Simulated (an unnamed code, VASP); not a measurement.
## Two plane-wave programs on Si3BTe2

INCAR

```
SYSTEM = Si3BTe2
ALGO     = Normal         ! electronic algorithm
EDIFF    = 1E-6           ! SCF threshold, eV
EDIFFG   = -0.04          ! ionic threshold
ENCUT    = 600            ! plane-wave cutoff, eV
GGA      = PE             ! functional
IBRION   = 2              ! ionic algorithm
ISIF     = 3              ! what is computed and relaxed
ISMEAR   = 0              ! smearing method
LASPH    = .True.         ! aspherical terms in the spheres
LCHARG   = .False.        ! write CHGCAR
LREAL    = .False.        ! projectors in reciprocal space
LWAVE    = .False.        ! write WAVECAR
NELM     = 60             ! most SCF steps
NSW      = 90             ! ionic steps
PREC     = Accurate       ! precision mode
SIGMA    = 0.1            ! smearing width, eV
```

Contents of KPOINTS:

```
k-points
0
Gamma
  3 3 6
  0 0 0
```

The input POSCAR:

```
Si3BTe2
1.0
    6.2920837200      0.0000000000      0.0000000000
   -3.1460418600      5.4491043400      0.0000000000
    0.0000000000      0.0000000000      3.4890465400
Si B Te
3 1 2
Direct
    0.5000000000      0.0000000000      0.5000000000
    0.5000000000      0.5000000000      0.5000000000
    0.0000000000      0.5000000000      0.5000000000
    0.0000000000      0.0000000000      0.0000000000
    0.3333333300      0.6666666700      0.0000000000
    0.6666666700      0.3333333300      0.0000000000
```

Input for the unnamed code:

```yaml
crystal:
  lattice:
    - [6.29208372, 0.0, 0.0]
    - [-3.14604186, 5.44910434, 0.0]
    - [0.0, 0.0, 3.48904654]
  atoms:
    - { symbol: Si, position: [0.5, 0.0, 0.5] }
    - { symbol: Si, position: [0.5, 0.5, 0.5] }
    - { symbol: Si, position: [0.0, 0.5, 0.5] }
    - { symbol: B, position: [0.0, 0.0, 0.0] }
    - { symbol: Te, position: [0.33333333, 0.66666667, 0.0] }
    - { symbol: Te, position: [0.66666667, 0.33333333, 0.0] }
basis:
  ecutwfc: 420
kpoints:
  mp_grid: { grid: [3, 3, 6] }
hamiltonian:
  xc: pbe
scf:
  occupations: { method: gaussian, width: 0.1 }
  lower_state_search: "off"
output:
  forces: true
  stress: true
  eigenvalues: true
relax:
  adjacent_minimum: "off"
  f_tol: 0.04
  max_steps: 70
  cell: { stress_tol: 0.4 }
```

Change from the starting cell: species swapped into the LuB2Ru3 type (P6/mmm, No. 191).

Alike in both runs: task relaxation of cell and atoms; functional PBE; k mesh 3 × 3 × 6; occupations gaussian, width 0.1 eV; no spin polarisation.

```csv
,VASP,unnamed code
version,VASP 6.6.1,unnamed code
potentials or method,"VASP PAW PBE potentials, release 64 (Si, B, Te)","scalar-relativistic, plane waves, PAW"
plane-wave cutoff (eV),600,420
valence electrons in the cell,27,47
```

|  | VASP | unnamed code | unnamed code less VASP |
| --- | --- | --- | --- |
| gap on the k mesh at the Fermi level, each at its own relaxed structure (eV) | none | none | - |
| relaxed volume (Å³/atom) | 25.75 | 26.06 | +0.317 |
| relaxed length of the cell vector where the two differ most in proportion (Å) | 6.579 | 6.641 | +0.0621 |

A gap of «none» marks a metal or a gap that the smearing closes. VASP's potentials hold 27 valence electrons a cell and the unnamed code's 47, so a difference there can come from the potentials and not from the codes.

The k mesh is coarse, so the values compare programs but aren't converged. Spin-orbit coupling is off throughout. Noted on VASP's run: the volume moved by over 15 %.

Time and hardware:

|  | unnamed code | VASP |
| --- | --- | --- |
| wall time | 14 s | not given |
| run on | 1 thread | 1 core |
| processor | Intel Xeon 6975P-C (Granite Rapids) | AMD EPYC 9R45 (Zen 5) |
| launch command | `dft run input.yaml --threads 1 --pin off --max-ram 2560MiB --backend cpu --events-out ev --progress --plain --runs-dir out` | `mpirun -np 1 vasp_std > vasp.out` |

Each run was timed once on a host shared with other jobs, which can slow it. The unnamed code's time covers its whole relaxation, of 7 steps. The unnamed code was a development build. These times show the scale of the cost.
